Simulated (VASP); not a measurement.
# SnH2 (I4/mmm) in VASP: relaxation of cell and atoms with PBE

Aim: the relaxation of cell and atoms of SnH2 with PBE.

Program: VASP 6.6.1. These are calculated values, not measurements. Logs are shortened: lines on timing, memory, paths and dates and some standing lists are left out, and cuts for length are marked.

### 1 The cell of the first run

It takes space group I4/mmm (No. 139, tetragonal). Conventional cell: a = 3.897 Å, b = 3.897 Å, c = 5.067 Å, α = 90.00°, β = 90.00°, γ = 90.00°. Within 3.1 Å of Sn (site symmetry 4/mmm) lie 8 H at 2.32 Å. Within 3.1 Å of H (site symmetry -4m2) lie 4 Sn at 2.32 Å and 6 H at 2.53 to 2.76 Å.

### 2 Relaxation of cell and atoms, PBE

INCAR reads:

```
  PREC = Accurate
  ENCUT = 600
  EDIFF = 1E-7
  ISMEAR = 0
  SIGMA = 0.1
  LREAL = F
  LASPH = T
  NELM = 60
  ALGO = Normal
  ISIF = 3
  LWAVE = F
  LCHARG = F
  GGA = PE
  IBRION = 2
  NSW = 80
  EDIFFG = -0.01
```

KPOINTS reads:

```
regular mesh
0
Gamma
  16 16 16
```

POSCAR reads:

```
SnH2
1.0
   -1.9486695002      1.9486695002      2.5337380898
    1.9486695002     -1.9486695002      2.5337380898
    1.9486695002      1.9486695002     -2.5337380898
Sn H
1 2
Direct
    0.0000000000      0.0000000000      0.0000000000
    0.7500000000      0.2500000000      0.5000000000
    0.2500000000      0.7500000000      0.5000000000
```

Potentials or basis: VASP PAW PBE potentials, release 64 (Sn_d, H).

The run is started by

```bash
$ cat potpaw_PBE.64/Sn_d/POTCAR potpaw_PBE.64/H/POTCAR > POTCAR
$ mpirun -np 1 vasp_std > vasp.out
```

OUTCAR:

```text
PREC = Accurate
   ENCUT = 600
   EDIFF = 1E-7
   ISMEAR = 0
   LREAL = F
   LASPH = T
   NELM = 60
   ISIF = 3
   GGA = PE
   IBRION = 2
   NSW = 80
   EDIFFG = -0.01

 ion  position               nearest neighbor table
   1  0.000  0.000  0.000-
   2  0.750  0.250  0.500-
   3  0.250  0.750  0.500-

  LATTYP: Found a body centered tetragonal cell.
 ALAT       =     3.8973390004
 C/A-ratio  =     1.3002400302

  Lattice vectors:

 A1 = (  -1.9486695002,   1.9486695002,   2.5337380898)
 A2 = (   1.9486695002,  -1.9486695002,   2.5337380898)
 A3 = (   1.9486695002,   1.9486695002,  -2.5337380898)

Analysis of symmetry for initial positions (statically):
=====================================================================
 Subroutine PRICEL returns:
 Original cell was already a primitive cell.

 Routine SETGRP: Setting up the symmetry group for a
 body centered tetragonal supercell.

 Subroutine GETGRP returns: Found 16 space group operations
 (whereof 16 operations were pure point group operations)
 out of a pool of 16 trial point group operations.

The static configuration has the point symmetry D_4h.

Analysis of symmetry for dynamics (positions and initial velocities):
=====================================================================
 Subroutine PRICEL returns:
 Original cell was already a primitive cell.

 Routine SETGRP: Setting up the symmetry group for a
 body centered tetragonal supercell.

 Subroutine GETGRP returns: Found 16 space group operations
 (whereof 16 operations were pure point group operations)
 out of a pool of 16 trial point group operations.

The dynamic configuration has the point symmetry D_4h.

 Subroutine INISYM returns: Found 16 space group operations
 (whereof 16 operations are pure point group operations),
 and found     1 'primitive' translations

----------------------------------------------------------------------------------------

                                     Primitive cell

  volume of cell :      38.4856

  direct lattice vectors                    reciprocal lattice vectors
    -1.948669500  1.948669500  2.533738090     0.000000000  0.256585327  0.197336892
     1.948669500 -1.948669500  2.533738090     0.256585327  0.000000000  0.197336892
     1.948669500  1.948669500 -2.533738090     0.256585327  0.256585327  0.000000000

  length of vectors
[... 111 lines left out ...]
   AEXX    =    0.0000 exact exchange contribution
   IVDW    =     0    specifies the selected vdW correction
   LEPSILON=     F    determine dielectric tensor
   LRPA    =     F    only Hartree local field effects (RPA)
 conjugate gradient relaxation of ions
 non-spin polarized calculation
 Gauss-broadening in eV      SIGMA  =   0.10
  energy-cutoff  :      600.00
  volume of cell :       38.49
 maximum number of plane-waves:      1304
 NGX is ok and might be reduce to    30
   NGX = 15   NGY = 15   NGZ = 15

--------------------------------------- Ionic step        1  -------------------------------------------

 number of electron      16.0000004 magnetization

 Free energy of the ion-electron system (eV)
  ---------------------------------------------------
  ext. energy  EPLUGINS =         0.00000000
  ---------------------------------------------------
  free energy    TOTEN  =        -9.04140688 eV

  energy without entropy =       -9.03722461  energy(sigma->0) =       -9.03931575

------------------------ aborting loop because EDIFF is reached ----------------------------------------

  FORCE on cell =-STRESS in cart. coord.  units (eV):
  Direction    XX          YY          ZZ          XY          YZ          ZX
  --------------------------------------------------------------------------------------
  -------------------------------------------------------------------------------------
  Total       -0.0037546     -0.0037546      0.1669644      0.0000000      0.0000000      0.0000000
  in kB       -0.1563057     -0.1563057      6.9508248      0.0000000      0.0000000      0.0000000
  external PRESSURE =       2.2127378 kB  Pullay stress =       0.0000000 kB
[... 92 lines left out ...]
  FREE ENERGIE OF THE ION-ELECTRON SYSTEM (eV)
  ---------------------------------------------------
  free  energy   TOTEN  =        -9.0428800393 eV

  energy  without entropy=       -9.0389425362  energy(sigma->0) =       -9.04091129

[... ionic steps 4 to 7 ...]

--------------------------------------- Ionic step        8  -------------------------------------------

 number of electron      16.0000000 magnetization

------------------------ aborting loop because EDIFF is reached ----------------------------------------
[... 69 lines left out ...]
--------------------------------------- Ionic step       10  -------------------------------------------

 number of electron      16.0000005 magnetization

 Free energy of the ion-electron system (eV)
  ---------------------------------------------------
  ext. energy  EPLUGINS =         0.00000000
  ---------------------------------------------------
  free energy    TOTEN  =        -9.04795889 eV

  energy without entropy =       -9.04506673  energy(sigma->0) =       -9.04651281

 E-fermi :   5.7174     XC(G=0):  -9.5531

 val. band max:        5.7131016019   @ k =   0.3125   0.0625   0.0000
 cond. band min:       5.7524918745   @ k =  -0.4375   0.5000   0.0625
 fundamental gap:      0.0393902726
 Fermi energy:         5.7173934230

 k-point     1 :       0.0000    0.0000    0.0000
  band No.  band energies     occupation
      1     -16.1576      2.00000
      2     -16.1571      2.00000
      3     -16.1571      2.00000
      4     -16.1363      2.00000
      5     -16.1363      2.00000
      6      -5.6216      2.00000
      7       4.7385      2.00000
      8      10.0120      0.00000
      9      10.0135      0.00000
     10      10.0135      0.00000
     11      10.4068      0.00000
     12      13.5628      0.00000
[... 331 lines left out ...]
 k-point    24 :      -0.0625    0.0625    0.0000
  band No.  band energies     occupation
      1     -16.1587      2.00000
      2     -16.1554      2.00000
      3     -16.1549      2.00000
      4     -16.1373      2.00000
      5     -16.1354      2.00000
      6      -5.5425      2.00000
      7       4.6519      2.00000
      8       8.9756      0.00000
      9       9.6568      0.00000
     10       9.6568      0.00000
     11      11.2552      0.00000
     12      13.7968      0.00000

 [... further k-points ...]
[... 5 lines left out ...]
  --------------------------------------------------------------------------------------
  -------------------------------------------------------------------------------------
  Total       -0.0057801     -0.0057801     -0.0222416      0.0000000     -0.0000000      0.0000000
  in kB       -0.2373229     -0.2373229     -0.9132112      0.0000000     -0.0000000      0.0000000
  external PRESSURE =      -0.4626190 kB  Pullay stress =       0.0000000 kB
[... 18 lines left out ...]
  FREE ENERGIE OF THE ION-ELECTRON SYSTEM (eV)
  ---------------------------------------------------
  free  energy   TOTEN  =        -9.0479588928 eV

  energy  without entropy=       -9.0450667333  energy(sigma->0) =       -9.04651281

 reached required accuracy - stopping structural energy minimisation
```

OSZICAR:

```text
N       E                     dE             d eps       ncg     rms          rms(c)
DAV:   1     0.874996663192E+02    0.87500E+02   -0.89309E+03  8428   0.195E+03
[... 94 lines left out ...]
DAV:   3    -0.904801658166E+01    0.16197E-02   -0.47299E-03 10624   0.134E+00    0.309E-02
DAV:   4    -0.904796061192E+01    0.55970E-04   -0.22274E-04  9252   0.214E-01    0.908E-03
DAV:   5    -0.904795883036E+01    0.17816E-05   -0.11354E-05 12496   0.438E-02    0.461E-03
DAV:   6    -0.904795880135E+01    0.29013E-07   -0.12109E-06  9052   0.168E-02    0.104E-03
DAV:   7    -0.904795905198E+01   -0.25063E-06   -0.64620E-08  5748   0.353E-03    0.358E-04
DAV:   8    -0.904795893965E+01    0.11233E-06   -0.24399E-08  4388   0.279E-03    0.142E-04
DAV:   9    -0.904795889277E+01    0.46884E-07   -0.72228E-09  4300   0.998E-04
  10 F= -.90479589E+01 E0= -.90465128E+01  d E =-.162757E-02
```

CONTCAR:

```text
SnH2
   1.00000000000000
    -1.9026646381553911    1.9026646381553911    2.6947702310757409
     1.9026646381553911   -1.9026646381553911    2.6947702310757409
     1.9026646381553911    1.9026646381553911   -2.6947702310757409
  Sn              H
     1     2
Direct
     0.0000000000000000    1.0000000000000000    0.0000000000000000
     0.7500000000000000    0.2500000000000000    0.5000000000000000
     0.2500000000000000    0.7500000000000000    0.5000000000000000

  0.00000000E+00  0.00000000E+00  0.00000000E+00
  0.00000000E+00  0.00000000E+00  0.00000000E+00
  0.00000000E+00  0.00000000E+00  0.00000000E+00
```

Wall time 29 min (1 thread of Intel Xeon 8259CL, shared host); peak memory 0.36 GiB.

What came out:

| Quantity | Value |
| --- | --- |
| Free energy | -9.0480 eV |
| Relaxed volume | 13.01 Å³/atom |
| Relaxed cell | a = 3.808 Å, b = 3.808 Å, c = 3.808 Å, α = 120.05°, β = 120.05°, γ = 89.91° |
| Space group after relaxing (to 0.1 Å) | Fm-3m (No. 225) |
| Energy gained by relaxing | 2.2 meV/atom |
| Ionic steps | 10 |
| Pressure after relaxing | 0.0 GPa |
| Band gap on the k mesh | zero (bands 8 and 9 overlap by 5.16 eV) |

Step by step:
| step | energy change (eV) | largest force (eV/Å) | pressure (GPa) | volume (Å³) |
| --- | --- | --- | --- | --- |
| 1 | 0.0000 | 0.0000 | 0.22 | 38.49 |
| 2 | -0.0004 | 0.0000 | 0.12 | 38.58 |
| 3 | -0.0015 | 0.0000 | -0.10 | 38.88 |
| 4 | -0.0022 | 0.0000 | -0.62 | 39.47 |
| 5 | -0.0025 | 0.0000 | -0.62 | 39.48 |
| 6 | -0.0031 | 0.0000 | -0.63 | 39.51 |
| 7 | -0.0042 | 0.0000 | -0.67 | 39.57 |
| 8 | -0.0049 | 0.0000 | -0.75 | 39.67 |
| 9 | -0.0062 | 0.0000 | -0.37 | 39.31 |
| 10 | -0.0066 | 0.0000 | -0.05 | 39.02 |

Final structure:
```
Sn H
1.0
    -1.90266    1.90266    2.69477
     1.90266   -1.90266    2.69477
     1.90266    1.90266   -2.69477
Sn H
1 2
Direct
  0.00000 0.00000 0.00000
  0.75000 0.25000 0.50000
  0.25000 0.75000 0.50000
```

Caveat: spin-orbit coupling is left out, which moves the levels of the heavy elements. Zero-point motion and thermal expansion aren't in these numbers.

The gap in the log of VASP goes by the Fermi energy; the results here count the filled bands.